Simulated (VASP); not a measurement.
B: electric field gradients with PBE

Crystal: B.

```
CELL_PARAMETERS angstrom
1.82894 0.00000 0.00000
0.00000 1.82894 0.00000
0.00000 0.00000 1.88551
ATOMIC_POSITIONS crystal
B 0.00000 0.00000 0.00000
```

This cell differs from its parent crystal: x and y stretched by -3 %, z held.

| Property | Result |
| --- | --- |
| Program | VASP 6.6.1 |
| Task | electric field gradients |
| Functional | PBE |
| Potentials or basis | VASP PAW PBE potentials, release 64 (B) |
| Cutoff | 520 eV |
| k mesh | 18 × 18 × 18 |
| Occupations | fermi-dirac, width 0.05 eV |
| Spin | no spin polarisation |
| Dipole correction | no |
| Further INCAR settings | ALGO = Normal; EDIFF = 1e-08; NBANDS = 8 |

```yaml
Pressure: 16.2 GPa
```

Stress tensor (GPa, compression positive):
```
18.73  0.00  0.00
 0.00 18.73  0.00
 0.00  0.00 11.27
```

Levels at points of the mesh, in eV from the Fermi level:
| k point | band 1 | band 2 | band 3 | band 4 | band 5 | band 6 | band 7 |
| --- | --- | --- | --- | --- | --- | --- | --- |
| (0.00, 0.00, 0.00) | -16.39 | 13.03 | 14.91 | 14.91 | 23.98 | 25.50 | 34.88 |
| (0.50, 0.00, 0.00) | -8.69 | -5.98 | 17.47 | 19.16 | 30.74 | 32.30 | 36.13 |
| (0.50, 0.50, 0.00) | -1.87 | -1.87 | 5.53 | 8.45 | 21.11 | 40.91 | 40.91 |
| (0.00, 0.00, 0.50) | -8.83 | -6.88 | 18.62 | 18.62 | 31.68 | 32.58 | 38.37 |
| (0.50, 0.00, 0.50) | -2.56 | -1.87 | 4.55 | 8.06 | 22.14 | 42.27 | 42.52 |
| (0.50, 0.50, 0.50) | 3.32 | 3.32 | 4.11 | 16.70 | 17.14 | 17.14 | 19.46 |

Electric field gradients, principal values (V/Å²):
```csv
atom,least,middle,greatest (by size)
1 B,-0.924,-0.924,1.848
```

Wall time 7.1 s on 1 thread of Intel(R) Xeon(R) Platinum 8559C (Emerald Rapids), with other jobs on the host, peak memory 0.12 GiB.

Caveat: the cell differs from its parent crystal (x and y stretched by -3 %, z held); without QUAD_EFG the Cq values of the log hold for a quadrupole moment of 1 mb, not for the nuclei.
